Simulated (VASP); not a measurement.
# TiO2 (C2/c) in VASP: a series of runs

Runs on TiO2. Level: LDA. Tasks: single point.

All numbers are computed with VASP 6.6.1; they aren't measurements. Logs are shortened: lines on timing, memory, paths and dates and some standing lists are left out, and cuts for length are marked.

## (1) The cell of the first run

The typed cell holds 6 atoms: a = 3.629 Å, b = 3.629 Å, c = 5.343 Å, α = 108.60°, β = 108.60°, γ = 93.54°.

## (2) Single point, LDA (strain -0.0600 x Voigt [1, 0, 0, 0, 0, 0])

INCAR reads:

```
SYSTEM = TiO2
PREC = Accurate
ENCUT = 600
EDIFF = 1E-6
ISMEAR = 0
SIGMA = 0.05
LREAL = .FALSE.
LASPH = .TRUE.
NELM = 120
ALGO = Normal
ISIF = 2
LWAVE = .FALSE.
LCHARG = .FALSE.
NBANDS = 33
GGA_COMPAT = .FALSE.
```

KPOINTS reads:

```
Automatic mesh
0
G
  8 8 6
  0 0 0
```

POSCAR reads:

```
TiO2
1.0
    2.4853319348     -2.6439844221     -0.0194580017
    2.4853319348      2.6439844221     -0.0194580017
   -2.4511634696      0.0000000000      4.7475905479
Ti O
2 4
Direct
    0.1250838811      0.8749161189      0.2500000000
    0.8749161189      0.1250838811      0.7500000000
    0.3329229847      0.0831208130      0.6659429413
    0.6670770153      0.9168791870      0.3340570587
    0.9168791870      0.6670770153      0.8340570587
    0.0831208130      0.3329229847      0.1659429413
```

Potentials or basis: VASP PAW LDA potentials, release 64 (Ti_sv, O).

Command:

```sh
$ cat potpaw_LDA.64/Ti_sv/POTCAR potpaw_LDA.64/O/POTCAR > POTCAR
$ mpirun -np 1 vasp_std > vasp.out
```

OUTCAR:

```text
SYSTEM = TiO2
   PREC = Accurate
   ENCUT = 600
   EDIFF = 1E-6
   ISMEAR = 0
   LREAL = .FALSE.
   LASPH = .TRUE.
   NELM = 120
   ISIF = 2

 ion  position               nearest neighbor table
   1  0.125  0.875  0.250-   4 1.86   6 1.86   6 1.86   4 1.86   3 1.97   5 1.97
   2  0.875  0.125  0.750-   5 1.86   3 1.86   5 1.86   3 1.86   6 1.97   4 1.97
   3  0.333  0.083  0.666-   2 1.86   2 1.86   1 1.97
   4  0.667  0.917  0.334-   1 1.86   1 1.86   2 1.97
   5  0.917  0.667  0.834-   2 1.86   2 1.86   1 1.97
   6  0.083  0.333  0.166-   1 1.86   1 1.86   2 1.97

  Warning from LATTYP: Got some problem with cell dimensions!
  Tried to take original basis but could not verify dimensions!
  LATTYP: Found a base centered monoclinic cell.
 ALAT       =     4.9708162066
 B/A-ratio  =     1.0638029298
 C/A-ratio  =     1.0743436829
 COS(beta)  =    -0.4648670021

  Lattice vectors:

 A1 = (  -2.4853319348,   2.6439844221,   0.0194580017)
 A2 = (  -2.4853319348,  -2.6439844221,   0.0194580017)
 A3 = (   2.5195004000,   0.0000000000,   4.7086745445)

Analysis of symmetry for initial positions (statically):
=====================================================================
 Subroutine PRICEL returns:
 Original cell was already a primitive cell.

 Routine SETGRP: Setting up the symmetry group for a
 base centered monoclinic supercell.

 Subroutine GETGRP returns: Found  4 space group operations
 (whereof  2 operations were pure point group operations)
 out of a pool of  4 trial point group operations.

The static configuration has the point symmetry S_2 .
 The point group associated with its full space group is C_2h.

Analysis of symmetry for dynamics (positions and initial velocities):
=====================================================================
 Subroutine PRICEL returns:
 Original cell was already a primitive cell.

 Routine SETGRP: Setting up the symmetry group for a
 base centered monoclinic supercell.

 Subroutine GETGRP returns: Found  4 space group operations
 (whereof  2 operations were pure point group operations)
 out of a pool of  4 trial point group operations.

The dynamic configuration has the point symmetry S_2 .
 The point group associated with its full space group is C_2h.

 Subroutine INISYM returns: Found  4 space group operations
 (whereof  2 operations are pure point group operations),
 and found     1 'primitive' translations

[... 104 lines left out ...]
   EDIFFG = 0.1E-04   stopping-criterion for IOM
   NSW    =      0    number of steps for IOM
   IBRION =     -1    ionic relax: 0-MD 1-quasi-New 2-CG
   NFREE  =      0    steps in history (QN), initial steepest desc. (CG)
   ISIF   =      2    stress and relaxation
   ISYM   =      2    0-nonsym 1-usesym 2-fastsym
   POTIM  = 0.5000    time-step for ionic-motion
   TEBEG  =    0.0;   TEEND  =   0.0 temperature during run
   PSTRESS=    0.0 pullay stress
   NELECT =      48.0000    total number of electrons
   NUPDOWN=      -1.0000    fix difference up-down
   EMIN   =  10.00;   EMAX   =-10.00  energy-range for DOS
   EFERMI =   0.00;   METHOD = LEGACY
   ISMEAR =     0;   SIGMA  =   0.05  broadening in eV -4-tet -1-fermi 0-gaus
   EFERMI_NEDOS =   21; number of points for ismear=-14 and -15
   IALGO  =     38    algorithm
   IMIX   =      4    mixing-type and parameters
     AMIX     =   0.40;   BMIX     =  1.00
     AMIX_MAG =   1.60;   BMIX_MAG =  1.00
  volume/ion in A,a.u.               =      10.36        69.89
  Fermi-wavevector in a.u.,A,eV,Ry     =   1.502079  2.838518 30.698022  2.256241
  Thomas-Fermi vector in A             =   2.613366
   LORBIT       =      0    0 simple, 1 ext, 2 COOP (PROOUT), +10 PAW based schemes
   GGA     = CA    functional components
   LHFCALC =     F    Hartree Fock is set to
   AEXX    =    0.0000 exact exchange contribution
   IVDW    =     0    specifies the selected vdW correction
   LEPSILON=     F    determine dielectric tensor
   LRPA    =     F    only Hartree local field effects (RPA)
 non-spin polarized calculation
 Gauss-broadening in eV      SIGMA  =   0.05
  energy-cutoff  :      600.00
  volume of cell :       62.14
 maximum number of plane-waves:      2089
 NGX is ok and might be reduce to    30

 number of electron      47.9999984 magnetization

 Free energy of the ion-electron system (eV)
  ---------------------------------------------------
  ext. energy  EPLUGINS =         0.00000000
  ---------------------------------------------------
  free energy    TOTEN  =       -58.52733801 eV

  energy without entropy =      -58.52733801  energy(sigma->0) =      -58.52733801

 E-fermi :   4.2973     XC(G=0): -11.8181

 val. band max:        4.0692757830   @ k =  -0.3750   0.3750   0.0000
 cond. band min:       6.2548125326   @ k =   0.0000   0.0000   0.0000
 fundamental gap:      2.1855367496
 Fermi energy:         4.2973368782

 k-point     1 :       0.0000    0.0000    0.0000
  band No.  band energies     occupation
      1     -51.2937      2.00000
      2     -51.2057      2.00000
      3     -28.2935      2.00000
      4     -28.0058      2.00000
      5     -27.9895      2.00000
      6     -27.9074      2.00000
[... 853 lines left out ...]
     32      10.7351      0.00000
     33      11.0760      0.00000

 [... further k-points ...]

------------------------ aborting loop because EDIFF is reached ----------------------------------------

  FORCE on cell =-STRESS in cart. coord.  units (eV):
  Direction    XX          YY          ZZ          XY          YZ          ZX
  --------------------------------------------------------------------------------------
  -------------------------------------------------------------------------------------
  Total        9.6077032      6.9384602      4.1927199      0.0000000      0.0000000     -0.0018863
  in kB      247.7094968    178.8900488    108.0983165      0.0000000      0.0000000     -0.0486332
  external PRESSURE =     178.2326207 kB  Pullay stress =       0.0000000 kB

 VOLUME and BASIS-vectors are now :
 -----------------------------------------------------------------------------
  energy-cutoff  :      600.00
  volume of cell :       62.14
      direct lattice vectors                 reciprocal lattice vectors
     2.485331935 -2.643984422 -0.019458002     0.201996873 -0.189108527  0.104290240
     2.485331935  2.643984422 -0.019458002     0.201996873  0.189108527  0.104290240
    -2.451163470  0.000000000  4.747590548     0.001655769  0.000000000  0.211488027

 POSITION                                       TOTAL-FORCE (eV/Angst)
 -----------------------------------------------------------------------------------
      1.87254      1.98254      1.16744         0.000000      0.008300      0.000000
      0.64696     -1.98254      3.54123         0.000000     -0.008300      0.000000
     -0.59833     -0.66047      3.15353        -0.001025     -0.003347     -0.147985
      3.11783      0.66047      1.55515         0.001025      0.003347      0.147985
      1.89225     -0.66047      3.92894         0.001025     -0.003347      0.147985
      0.62725      0.66047      0.77973        -0.001025      0.003347     -0.147985
 -----------------------------------------------------------------------------------
    total drift:                                0.000000      0.000000     -0.000000

  FREE ENERGIE OF THE ION-ELECTRON SYSTEM (eV)
  ---------------------------------------------------
  free  energy   TOTEN  =       -58.5273380098 eV

  energy  without entropy=      -58.5273380098  energy(sigma->0) =      -58.52733801
```

OSZICAR:

```text
N       E                     dE             d eps       ncg     rms          rms(c)
DAV:   1     0.698314445266E+03    0.69831E+03   -0.26693E+04  7524   0.190E+03
DAV:   2     0.338829802047E+02   -0.66443E+03   -0.61649E+03  8090   0.550E+02
DAV:   3    -0.680144358127E+02   -0.10190E+03   -0.99873E+02 10337   0.200E+02
DAV:   4    -0.743498874304E+02   -0.63355E+01   -0.63215E+01 11452   0.466E+01
DAV:   5    -0.745899422856E+02   -0.24005E+00   -0.24003E+00  9593   0.716E+00    0.357E+01
DAV:   6    -0.585554215437E+02    0.16035E+02   -0.71446E+01 10696   0.911E+01    0.108E+01
DAV:   7    -0.587040201310E+02   -0.14860E+00   -0.13216E+01 10109   0.307E+01    0.109E+01
DAV:   8    -0.585126240224E+02    0.19140E+00   -0.74104E-01 10342   0.947E+00    0.435E+00
DAV:   9    -0.585413761135E+02   -0.28752E-01   -0.31775E-01 11306   0.410E+00    0.153E+00
DAV:  10    -0.585280419136E+02    0.13334E-01   -0.80461E-02  9703   0.354E+00    0.429E-01
DAV:  11    -0.585274186799E+02    0.62323E-03   -0.62378E-03 10039   0.563E-01    0.771E-02
DAV:  12    -0.585274119091E+02    0.67708E-05   -0.67284E-04  8552   0.200E-01    0.946E-02
DAV:  13    -0.585273403276E+02    0.71582E-04   -0.28677E-04 10188   0.231E-01    0.197E-02
DAV:  14    -0.585273380438E+02    0.22838E-05   -0.24569E-05 10251   0.506E-02    0.379E-03
DAV:  15    -0.585273380098E+02    0.33961E-07   -0.72513E-07  6318   0.730E-03
   1 F= -.58527338E+02 E0= -.58527338E+02  d E =-.135430E-12
```

stdout:

```text
POSCAR found type information on POSCAR TiO
 POSCAR found :  2 types and       6 ions
 scaLAPACK will be used
 LDA part: xc-table for (Slater(with rela. corr.)+CA(PZ))
 , standard interpolation
 POSCAR, INCAR and KPOINTS ok, starting setup
 FFT: planning ... GRIDC
 FFT: planning ... GRID_SOFT
 FFT: planning ... GRID
 WAVECAR not read
 entering main loop
```

It took 6.5 min on 1 thread of Oxide Virtual Turin-like, shared host; peak memory 0.3 GiB.

Results:

| Property | Result |
| --- | --- |
| Free energy | -58.5273 eV |
| Pressure | 17.8 GPa |
| Largest force | 0.148 eV/Å |
| Band gap on the k mesh | 2.19 eV (least direct gap 2.49 eV) |

Forces on the atoms (eV/Å):
```
Ti   0.000  0.008  0.000
Ti   0.000 -0.008  0.000
O   -0.001 -0.003 -0.148
O    0.001  0.003  0.148
O    0.001 -0.003  0.148
O   -0.001  0.003 -0.148
```

Caveat: the cell differs from its parent crystal (strain -0.0600 x Voigt [1, 0, 0, 0, 0, 0]); the stress differs along the axes, from 11 to 25 GPa. A k mesh can miss the band edges.

## (3) Single point, LDA (strain -0.0450 x Voigt [1, 0, 0, 0, 0, 0])

INCAR reads:

```
SYSTEM = TiO2
ALGO = Normal ; EDIFF = 1E-6
ENCUT = 600 ; GGA_COMPAT = .FALSE.
ISIF = 2 ; ISMEAR = 0
LASPH = .TRUE. ; LCHARG = .FALSE.
LREAL = .FALSE. ; LWAVE = .FALSE.
NBANDS = 33 ; NELM = 120
PREC = Accurate ; SIGMA = 0.05
```

KPOINTS reads:

```
k-points
0
G
  8 8 6
  0 0 0
```

Changes to POSCAR since step 2:

```diff
@@ -2,5 +2,5 @@
 1.0
-    2.4853319348     -2.6439844221     -0.0194580017
-    2.4853319348      2.6439844221     -0.0194580017
-   -2.4511634696      0.0000000000      4.7475905479
+    2.5249914869     -2.6439844221     -0.0194580017
+    2.5249914869      2.6439844221     -0.0194580017
+   -2.4902777802      0.0000000000      4.7475905479
 Ti O
```

Potentials or basis: VASP PAW LDA potentials, release 64 (Ti_sv, O).

Command:

```sh
$ cat potpaw_LDA.64/Ti_sv/POTCAR potpaw_LDA.64/O/POTCAR > POTCAR
$ mpirun -np 1 vasp_std > vasp.out
```

Wall time 4.3 min (1 thread of Oxide Virtual Turin-like, shared host); peak memory 0.3 GiB.

Results (log left out):

```
Free energy            : -58.6633 eV
Pressure               : 13.1 GPa
Largest force          : 0.079 eV/Å
Band gap on the k mesh : 2.17 eV (least direct gap 2.49 eV)
```

Forces on the atoms (eV/Å):
```
Ti   0.000  0.006  0.000
Ti   0.000 -0.006  0.000
O    0.000 -0.003 -0.079
O    0.000  0.003  0.079
O    0.000 -0.003  0.079
O    0.000  0.003 -0.079
```

Stress tensor (GPa, compression positive):
```
18.21  0.00  0.00
 0.00 12.96  0.00
 0.00  0.00  8.19
```

Levels at points of the mesh, in eV from the valence-band top:
```
           k point  band 22  band 23  band 24  band 25  band 26  band 27
(0.00, 0.00, 0.00)    -0.79    -0.78    -0.38     2.17     2.96     4.31
(0.50, 0.00, 0.00)    -1.15    -0.84    -0.72     3.50     3.84     3.86
(0.50, 0.50, 0.00)    -2.35    -0.06    -0.06     3.50     3.50     4.14
(0.00, 0.00, 0.50)    -1.35    -0.13    -0.13     2.55     2.55     4.11
(0.50, 0.00, 0.50)    -1.15    -0.84    -0.72     3.50     3.84     3.86
(0.50, 0.50, 0.50)    -2.35    -0.04    -0.04     3.60     3.60     4.10
```

Caveat: the cell differs from its parent crystal (strain -0.0450 x Voigt [1, 0, 0, 0, 0, 0]); the stress differs along the axes, from 8 to 18 GPa. A k mesh can miss the band edges.
